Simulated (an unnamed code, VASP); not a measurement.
# One calculation of Ta4C3, two programs

Contents of INCAR:

```
SYSTEM = Ta4C3
PREC = Accurate
ENCUT = 520
EDIFF = 1E-6
ISMEAR = 0
SIGMA = 0.15
LREAL = .FALSE.
LASPH = .TRUE.
NELM = 80
ALGO = Normal
ISIF = 2
LWAVE = .FALSE.
LCHARG = .FALSE.
GGA = PS
NBANDS = 37
```

File KPOINTS:

```
Automatic mesh
0
G
  10 10 10
  0 0 0
```

POSCAR

```
Ta4C3
1.0
    4.4026021986      0.0000000000      0.0000000000
    0.0000000000      4.4026021986      0.0000000000
    0.0000000000      0.0000000000      4.4026021986
Ta C
4 3
Direct
    0.0000000000      0.5000000000      0.5000000000
    0.5000000000      0.0000000000      0.5000000000
    0.5000000000      0.5000000000      0.0000000000
    0.1362830374      0.0000000000      0.0000000000
    0.5000000000      0.0000000000      0.0000000000
    0.0000000000      0.5000000000      0.0000000000
    0.0000000000      0.0000000000      0.5000000000
```

Input for the unnamed code:

```yaml
crystal:
  lattice:
    - [4.4026021986, 0.0, 0.0]
    - [0.0, 4.4026021986, 0.0]
    - [0.0, 0.0, 4.4026021986]
  atoms:
    - { symbol: Ta, position: [0.0, 0.5, 0.5] }
    - { symbol: Ta, position: [0.5, 0.0, 0.5] }
    - { symbol: Ta, position: [0.5, 0.5, 0.0] }
    - { symbol: Ta, position: [0.1362830374, 0.0, 0.0] }
    - { symbol: C, position: [0.5, 0.0, 0.0] }
    - { symbol: C, position: [0.0, 0.5, 0.0] }
    - { symbol: C, position: [0.0, 0.0, 0.5] }
basis:
  ecutwfc: 420
kpoints:
  mp_grid: { grid: [10, 10, 10] }
hamiltonian:
  xc: pbesol
scf:
  occupations: { method: gaussian, width: 0.15 }
output:
  forces: true
  stress: true
  eigenvalues: true
```

Alike in both runs: task single point; functional PBEsol; k mesh 10 × 10 × 10; occupations gaussian, width 0.15 eV; no spin polarisation.

|  | VASP | unnamed code |
| --- | --- | --- |
| version | VASP 6.6.1 | unnamed code |
| potentials or method | VASP PAW PBE potentials, release 64 (Ta_pv, C) | scalar-relativistic, plane waves, PAW |
| plane-wave cutoff (eV) | 520 | 420 |
| valence electrons in the cell | 56 | 64 |

|  | VASP | unnamed code | unnamed code less VASP |
| --- | --- | --- | --- |
| gap on the k mesh at the Fermi level (eV) | none | none | - |
| rms of the force components (eV/Å) | 7.155 | 6.914 | -0.2415 |

VASP's potentials were made for PBE, not for PBEsol. Atom by atom the forces differ by 0.247 eV/Å (rms over components). A gap of «none» marks a metal or a gap that the smearing closes. VASP's potentials hold 56 valence electrons a cell and the unnamed code's 64, so a difference there can come from the potentials and not from the codes.

Spin-orbit coupling is off throughout.

Run times:

- unnamed code: 27 s of wall time on 2 threads of an Intel Xeon Platinum 8259CL (Skylake/Cascade Lake), started by `dft run input.yaml --threads 2 --pin off --max-ram 5120MiB --backend cpu --events-out ev --progress --plain --runs-dir out`.

Each time is that of a single run on a host shared with other jobs, which can slow it. A time includes anything else that the run computed. The unnamed code was a development build.
